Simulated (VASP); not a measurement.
# Si8HC in VASP: single point with PBE

Aim: the single point of Si8HC with PBE.

All numbers are computed with VASP 6.6.1; they aren't measurements. Logs are shortened: lines on timing, memory, paths and dates and some standing lists are left out, and cuts for length are marked.

## (1) The cell of the first run

The cell holds a slab with vacuum, 10 atoms: a = 3.851 Å, b = 3.851 Å, c = 26.847 Å, α = 90.00°, β = 90.00°, γ = 120.00°.

## (2) Single point, PBE, collinear spin

File INCAR:

```
SYSTEM = Si8HC
ALGO = Normal
DIPOL = 0.5 0.5 0.396
EDIFF = 1E-7
ENCUT = 520
GGA = PE
IDIPOL = 3
ISIF = 2
ISMEAR = 0
ISPIN = 2
KPAR = 4
LASPH = .TRUE.
LCHARG = .FALSE.
LDIPOL = .TRUE.
LORBIT = 11
LREAL = .FALSE.
LWAVE = .FALSE.
MAGMOM = 0 0 0 0 0 0 0 0 1 0
NBANDS = 34
NELM = 150
PREC = Accurate
SIGMA = 0.05
```

File KPOINTS:

```
k-points
0
G
  9 9 1
  0 0 0
```

File POSCAR:

```
Si8HC
1.0
    3.8512806327      0.0000000000      0.0000000000
   -1.9256403163      3.3353068650      0.0000000000
    0.0000000000      0.0000000000     26.8467731300
Si C H
8 1 1
Direct
    0.6666666667      0.3333333333      0.1489936977
    0.3333333333      0.6666666667      0.1788339219
    0.3333333333      0.6666666667      0.2675372317
    0.6666666667      0.3333333333      0.2973774559
    0.6666666667      0.3333333333      0.3858915985
    0.3333333333      0.6666666667      0.4151488273
    0.3333333333      0.6666666667      0.5054937809
    0.6666666667      0.3333333333      0.5306698522
    0.6666666667      0.5000000000      0.5930075172
    0.6666666667      0.5000000000      0.6334869670
```

Potentials or basis: VASP PAW PBE potentials, release 64 (Si, C, H).

The run is started by

```sh
> cat potpaw_PBE.64/Si/POTCAR potpaw_PBE.64/C/POTCAR potpaw_PBE.64/H/POTCAR > POTCAR
> mpirun -np 4 vasp_std > vasp.out
```

OUTCAR:

```text
SYSTEM = Si8HC
   EDIFF = 1E-7
   ENCUT = 520
   GGA = PE
   ISIF = 2
   ISMEAR = 0
   ISPIN = 2
   LASPH = .TRUE.
   LORBIT = 11
   LREAL = .FALSE.
   NELM = 150
   PREC = Accurate

 ion  position               nearest neighbor table
   1  0.667  0.333  0.149-   2 2.36   2 2.36   2 2.36
   2  0.333  0.667  0.179-   1 2.36   1 2.36   1 2.36   3 2.38
   3  0.333  0.667  0.268-   4 2.36   4 2.36   4 2.36   2 2.38
   4  0.667  0.333  0.297-   3 2.36   3 2.36   3 2.36   5 2.38
   5  0.667  0.333  0.386-   6 2.36   6 2.36   6 2.36   4 2.38
   6  0.333  0.667  0.415-   5 2.36   5 2.36   5 2.36   7 2.43
   7  0.333  0.667  0.505-   8 2.32   8 2.32   8 2.32   6 2.43
   8  0.667  0.333  0.531-   9 1.79   7 2.32   7 2.32   7 2.32
   9  0.667  0.500  0.593-  10 1.09   8 1.79
  10  0.667  0.500  0.633-   9 1.09

  LATTYP: Found a hexagonal cell.
 ALAT       =     3.8512806327
 C/A-ratio  =     6.9708690928

  Lattice vectors:

 A1 = (   3.8512806327,   0.0000000000,   0.0000000000)
 A2 = (  -1.9256403163,   3.3353068650,   0.0000000000)
 A3 = (   0.0000000000,   0.0000000000,  26.8467731300)

Analysis of symmetry for initial positions (statically):
=====================================================================
 Subroutine PRICEL returns:
 Original cell was already a primitive cell.

 Routine SETGRP: Setting up the symmetry group for a
 hexagonal supercell.

 Subroutine GETGRP returns: Found  1 space group operations
 (whereof  1 operations were pure point group operations)
 out of a pool of 24 trial point group operations.

The static configuration has the point symmetry C_1 .

Analysis of symmetry for dynamics (positions and initial velocities):
=====================================================================
 Subroutine PRICEL returns:
 Original cell was already a primitive cell.

 Routine SETGRP: Setting up the symmetry group for a
 hexagonal supercell.

 Subroutine GETGRP returns: Found  1 space group operations
 (whereof  1 operations were pure point group operations)
 out of a pool of 24 trial point group operations.

The dynamic configuration has the point symmetry C_1 .

Analysis of structural, dynamic, and magnetic symmetry:
=====================================================================
 Subroutine PRICEL returns:
 Original cell was already a primitive cell.

 Routine SETGRP: Setting up the symmetry group for a
 hexagonal supercell.

 Subroutine GETGRP returns: Found  1 space group operations
 (whereof  1 operations were pure point group operations)
 out of a pool of 24 trial point group operations.

The overall configuration has the point symmetry C_1 .

 Subroutine INISYM returns: Found  1 space group operations
 (whereof  1 operations are pure point group operations),
 and found     1 'primitive' translations

----------------------------------------------------------------------------------------

                                     Primitive cell

  volume of cell :     344.8522

  direct lattice vectors                    reciprocal lattice vectors
     3.851280633  0.000000000  0.000000000     0.259653891  0.149911244  0.000000000
    -1.925640316  3.335306865  0.000000000     0.000000000  0.299822487  0.000000000
     0.000000000  0.000000000 26.846773130     0.000000000  0.000000000  0.037248424

  length of vectors
     3.851280633  3.851280633 26.846773130     0.299822487  0.299822487  0.037248424

  position of ions in fractional coordinates (direct lattice)
     0.666666667  0.333333333  0.148993698
     0.333333333  0.666666667  0.178833922
     0.333333333  0.666666667  0.267537232
     0.666666667  0.333333333  0.297377456
     0.666666667  0.333333333  0.385891599
     0.333333333  0.666666667  0.415148827
     0.333333333  0.666666667  0.505493781
     0.666666667  0.333333333  0.530669852
     0.666666667  0.500000000  0.593007517
     0.666666667  0.500000000  0.633486967

  ion indices of the primitive-cell ions
   primitive index   ion index
                 1           1
                 2           2
                 3           3
                 4           4
                 5           5
                 6           6
                 7           7
                 8           8
                 9           9
                10          10

----------------------------------------------------------------------------------------

 KPOINTS: k-points

Automatic generation of k-mesh.
 Grid dimensions read from file:
 generate k-points for:    9    9    1

 Generating k-lattice:

  Cartesian coordinates                     Fractional coordinates (reciprocal lattice)
     0.028850432  0.016656805  0.000000000     0.111111111  0.000000000  0.000000000
     0.000000000  0.033313610  0.000000000     0.000000000  0.111111111  0.000000000
     0.000000000  0.000000000  0.037248424     0.000000000  0.000000000  1.000000000

  Length of vectors
     0.033313610  0.033313610  0.037248424

  Shift w.r.t. Gamma in fractional coordinates (k-lattice)
     0.000000000  0.000000000  0.000000000

 Subroutine IBZKPT returns following result:
 ===========================================

 Found     41 irreducible k-points:

 Following reciprocal coordinates:
            Coordinates               Weight
  0.000000  0.000000  0.000000      1.000000
  0.111111 -0.000000  0.000000      2.000000
  0.000000  0.111111  0.000000      2.000000
 -0.111111  0.111111  0.000000      2.000000
  0.222222  0.000000  0.000000      2.000000
  0.000000  0.222222  0.000000      2.000000
[... 16 lines left out ...]
  0.333333  0.111111  0.000000      2.000000
 -0.111111  0.444444  0.000000      2.000000
 [... further k-points ...]
   k-points           NKPTS =     41   k-points in BZ     NKDIM =     41   number of bands    NBANDS=     34
   number of dos      NEDOS =    301   number of ions     NIONS =     10
   total plane-waves  NPLWV = 180000
   dimension x,y,z NGX =    30 NGY =   30 NGZ =  200
   dimension x,y,z NGXF=    60 NGYF=   60 NGZF=  400
   ions per type =               8   1   1
   NGX,Y,Z   is equivalent  to a cutoff of  12.95, 12.95, 12.38 a.u.
   NGXF,Y,Z  is equivalent  to a cutoff of  25.90, 25.90, 24.77 a.u.
 SYSTEM =  Si8HC
   PREC   = accura    normal or accurate (medium, high low for compatibility)
   ISTART =      0    job   : 0-new  1-cont  2-samecut
   ICHARG =      2    charge: 1-file 2-atom 10-const
   ISPIN  =      2    spin polarized calculation?
   LNONCOLLINEAR =      F non collinear calculations
   LSORBIT =      F    spin-orbit coupling
   LASPH  =      T    aspherical Exc in radial PAW
   ENCUT  =  520.0 eV  38.22 Ry    6.18 a.u.   7.16  7.16 49.92*2*pi/ulx,y,z
   NELM   =    150;   NELMIN=  2; NELMDL= -5     # of ELM steps
   EDIFF  = 0.1E-06   stopping-criterion for ELM
   LREAL  =      F    real-space projection
   EDIFFG = 0.1E-05   stopping-criterion for IOM
   NSW    =      0    number of steps for IOM
   IBRION =     -1    ionic relax: 0-MD 1-quasi-New 2-CG
   NFREE  =      0    steps in history (QN), initial steepest desc. (CG)
   ISIF   =      2    stress and relaxation
   ISYM   =      2    0-nonsym 1-usesym 2-fastsym
   POTIM  = 0.5000    time-step for ionic-motion
   TEBEG  =    0.0;   TEEND  =   0.0 temperature during run
   PSTRESS=    0.0 pullay stress
   NELECT =      37.0000    total number of electrons
   NUPDOWN=      -1.0000    fix difference up-down
   EMIN   =  10.00;   EMAX   =-10.00  energy-range for DOS
   EFERMI =   0.00;   METHOD = LEGACY
   ISMEAR =     0;   SIGMA  =   0.05  broadening in eV -4-tet -1-fermi 0-gaus
   EFERMI_NEDOS =   21; number of points for ismear=-14 and -15
   IALGO  =     38    algorithm
   IMIX   =      4    mixing-type and parameters
     AMIX     =   0.40;   BMIX     =  1.00
     AMIX_MAG =   1.60;   BMIX_MAG =  1.00
  volume/ion in A,a.u.               =      34.49       232.72
  Fermi-wavevector in a.u.,A,eV,Ry     =   0.777913  1.470042  8.233548  0.605149
  Thomas-Fermi vector in A             =   1.880700
   LORBIT       =     11    0 simple, 1 ext, 2 COOP (PROOUT), +10 PAW based schemes
   GGA     = PE    functional components
   LHFCALC =     F    Hartree Fock is set to
   AEXX    =    0.0000 exact exchange contribution
   IVDW    =     0    specifies the selected vdW correction
   LEPSILON=     F    determine dielectric tensor
   LRPA    =     F    only Hartree local field effects (RPA)
 spin polarized calculation
 Gauss-broadening in eV      SIGMA  =   0.05
  energy-cutoff  :      520.00
  volume of cell :      344.85
 maximum number of plane-waves:      9345
 NGX is ok and might be reduce to    30

 dipolmoment           0.000000      0.000000      0.012982 electrons x Angstroem

 number of electron      37.0000003 magnetization       2.8148841

 dipolmoment           0.000000      0.000000     -0.060872 electrons x Angstroem

 Free energy of the ion-electron system (eV)
  ---------------------------------------------------
  ext. energy  EPLUGINS =         0.00000000
  ---------------------------------------------------
  free energy    TOTEN  =       -50.80593437 eV

  energy without entropy =      -50.80449876  energy(sigma->0) =      -50.80521657

 E-fermi :   0.7211     XC(G=0):  -5.3636

 val. band max:        0.7047618155   @ k =   0.0000   0.0000   0.0000
 cond. band min:       0.7346659373   @ k =   0.0000   0.0000   0.0000
 fundamental gap:      0.0299041218
 Fermi energy:         0.7210823367

 spin component 1

 k-point     1 :       0.0000    0.0000    0.0000
  band No.  band energies     occupation
      1     -12.1705      1.00000
      2     -11.0514      1.00000
      3     -10.4666      1.00000
      4      -9.7329      1.00000
      5      -9.1743      1.00000
      6      -6.0669      1.00000
[... 781 lines left out ...]
     29       5.3182      0.00000
     30       5.7516      0.00000

 [... further k-points ...]

 spin component 2

 k-point     1 :       0.0000    0.0000    0.0000
  band No.  band energies     occupation
      1     -11.4372      1.00000
      2     -10.8769      1.00000
      3     -10.1881      1.00000
      4      -9.3467      1.00000
      5      -8.7432      1.00000
      6      -5.8107      1.00000
[... 781 lines left out ...]
     29       5.6360      0.00000
     30       6.0121      0.00000

 [... further k-points ...]

 [bands above 30 left out]

------------------------ aborting loop because EDIFF is reached ----------------------------------------

 vacuum level on the upper side and lower side of the slab       (xc-potential included)        -0.472         0.316

  FORCE on cell =-STRESS in cart. coord.  units (eV):
  Direction    XX          YY          ZZ          XY          YZ          ZX
  --------------------------------------------------------------------------------------
  -------------------------------------------------------------------------------------
  Total        1.1494746      0.9901981      0.6181949      0.1234626     -0.7703494      0.3704195
  in kB        5.3404383      4.6004427      2.8721226      0.5736050     -3.5790293      1.7209621
  external PRESSURE =       4.2710012 kB  Pullay stress =       0.0000000 kB

 VOLUME and BASIS-vectors are now :
 -----------------------------------------------------------------------------
  energy-cutoff  :      520.00
  volume of cell :      344.85
      direct lattice vectors                 reciprocal lattice vectors
     3.851280633  0.000000000  0.000000000     0.259653891  0.149911244  0.000000000
    -1.925640316  3.335306865  0.000000000     0.000000000  0.299822487  0.000000000
     0.000000000  0.000000000 26.846773130     0.000000000  0.000000000  0.037248424

 POSITION                                       TOTAL-FORCE (eV/Angst)
 -----------------------------------------------------------------------------------
      1.92564      1.11177      4.00000        -0.003514      0.004610      0.428713
     -0.00000      2.22354      4.80111         0.006265     -0.007825     -0.558230
     -0.00000      2.22354      7.18251        -0.005566      0.008061      0.145584
      1.92564      1.11177      7.98363         0.003024      0.000145     -0.099822
      1.92564      1.11177     10.35994        -0.009692     -0.010051     -0.073412
     -0.00000      2.22354     11.14541        -0.059079      0.114920      0.274644
     -0.00000      2.22354     13.57088         0.060253     -0.111150     -1.001535
      1.92564      1.11177     14.24677        -0.126879      0.314694      0.859748
      1.60470      1.66765     15.92034         0.166271     -0.338543      0.000360
      1.60470      1.66765     17.00708        -0.031083      0.025139      0.023949
 -----------------------------------------------------------------------------------
    total drift:                                0.000031     -0.000051     -0.000154

  FREE ENERGIE OF THE ION-ELECTRON SYSTEM (eV)
  ---------------------------------------------------
  free  energy   TOTEN  =       -50.8059343680 eV

  energy  without entropy=      -50.8044987634  energy(sigma->0) =      -50.80521657

 vacuum level on the upper side and lower side of the slab         4.502         5.312

 total charge

# of ion       s       p       d       tot
------------------------------------------
    1        0.792   0.848   0.000   1.640
    2        0.754   0.914   0.000   1.668
    3        0.757   0.916   0.000   1.673
    4        0.753   0.925   0.000   1.678
    5        0.753   0.928   0.000   1.680
    6        0.755   0.921   0.000   1.676
    7        0.765   0.930   0.000   1.695
    8        0.737   0.971   0.000   1.708
    9        0.882   1.473   0.000   2.355
   10        0.622   0.051   0.000   0.672
--------------------------------------------------
tot          7.571   8.876   0.000  16.447

 magnetization (x)

# of ion       s       p       d       tot
------------------------------------------
    1        0.038   0.186   0.000   0.224
    2        0.003   0.018   0.000   0.021
    3        0.010   0.041   0.000   0.051
    4        0.004   0.019   0.000   0.023
    5        0.003   0.014   0.000   0.017
    6        0.006   0.025   0.000   0.031
    7        0.023   0.063   0.000   0.085
    8       -0.001  -0.023   0.000  -0.023
    9        0.058   0.704   0.000   0.762
   10       -0.016   0.012   0.000  -0.004
--------------------------------------------------
tot          0.129   1.058   0.000   1.187
```

Run time: 34 min. Hardware: 4 MPI ranks of Oxide Virtual Turin-like, shared host; peak memory 1 GiB.

Results:

* Free energy: -50.8059 eV
* Largest force: 1.009 eV/Å
* Net moment: 2.81 μB per cell
* Site moments: Si +0.22, +0.02, +0.05, +0.03, +0.09, -0.02 (each value once); C +0.76; H -0.00 μB
* Valence electrons inside the program's atomic spheres: Si 1.64, 1.67, 1.68, 1.70, 1.71 (each value once); C 2.35; H 0.67

Forces in eV/Å, atoms in the order of the input:
```
Si  -0.004  0.005  0.429
Si   0.006 -0.008 -0.558
Si  -0.006  0.008  0.146
Si   0.003  0.000 -0.100
Si  -0.010 -0.010 -0.073
Si  -0.059  0.115  0.275
Si   0.060 -0.111 -1.002
Si  -0.127  0.315  0.860
C    0.166 -0.339  0.000
H   -0.031  0.025  0.024
```
